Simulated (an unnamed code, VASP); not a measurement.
One calculation of Cu, two programs

Contents of INCAR:

```
SYSTEM = Cu
PREC = Accurate
ENCUT = 520
EDIFF = 1E-6
ISMEAR = 0
SIGMA = 0.15
LREAL = .False.
LASPH = .True.
NELM = 100
ALGO = Fast
ISIF = 2
LWAVE = .False.
LCHARG = .True.
GGA = PS
LELF = .True.
LVHAR = .True.
NBANDS = 18
```

KPOINTS

```
regular mesh
0
Gamma
  22 22 20
  0 0 0
```

Contents of POSCAR:

```
Cu
1.0
    1.1585234353     -3.9308507600      0.0000000000
    1.1585234353      3.9308507600      0.0000000000
    0.0000000000      0.0000000000      2.4497238287
Cu
2
Direct
    0.1338543804      0.8661456196      0.2500000000
    0.8661456196      0.1338543804      0.7500000000
```

Input for the unnamed code:

```yaml
crystal:
  lattice:
    - [1.1585234353, -3.93085076, 0.0]
    - [1.1585234353, 3.93085076, 0.0]
    - [0.0, 0.0, 2.4497238287]
  atoms:
    - { symbol: Cu, position: [0.1338543804, 0.8661456196, 0.25] }
    - { symbol: Cu, position: [0.8661456196, 0.1338543804, 0.75] }
basis:
  ecutwfc: 520.0
kpoints:
  mp_grid: { grid: [22, 22, 20] }
hamiltonian:
  xc: pbesol
  pseudopotentials: { kind: paw, paw: { folder: soft_1 } }
scf:
  occupations: { method: gaussian, width: 0.15 }
output:
  forces: true
  stress: true
  eigenvalues: true
```

Change from the starting cell: volume 11.156 Å^3 an atom, stretch along a over the lengths across it, relative to the relaxed cell 0.9607.

Alike in both runs: task single point; functional PBEsol; k mesh 22 × 22 × 20; occupations gaussian, width 0.15 eV; no spin polarisation.

|  | VASP | unnamed code |
| --- | --- | --- |
| version | VASP 6.6.1 | unnamed code |
| potentials or method | VASP PAW PBE potentials, release 64 (Cu) | scalar-relativistic, plane waves, PAW |
| plane-wave cutoff (eV) | 520 | 520 |
| valence electrons in the cell | 22 | 38 |

VASP gave:

```
gap on the k mesh at the Fermi level (eV)                     : none
pressure (GPa)                                                : 12.9
traceless stress, the component that is largest in VASP (GPa) : 8.90
rms of the force components (eV/Å)                            : 0.124
```

What did the unnamed code give for the same quantities?

gap on the k mesh at the Fermi level (eV): none; pressure (GPa): 11.2; traceless stress, the component that is largest in VASP (GPa): 9.04; rms of the force components (eV/Å): 0.119.

VASP's potentials were made for PBE, not for PBEsol, and the unnamed code warns of the same on its side. Atom by atom the forces differ by 0.005 eV/Å (rms over components). A gap of «none» marks a metal or a gap that the smearing closes. VASP's potentials hold 22 valence electrons a cell and the unnamed code's 38, so a difference there can come from the potentials and not from the codes.

Time and hardware:

- unnamed code: 48 s of wall time on 2 threads of an Arm Neoverse N1, started by `dft run input.yaml --threads 2 --pin off --max-ram 4096MiB --backend cpu --events-out ev --progress --plain --runs-dir out`.

Each time is that of a single run on a shared host, so it is rough. A run may also have computed things that aren't shown. The unnamed code was a development build.
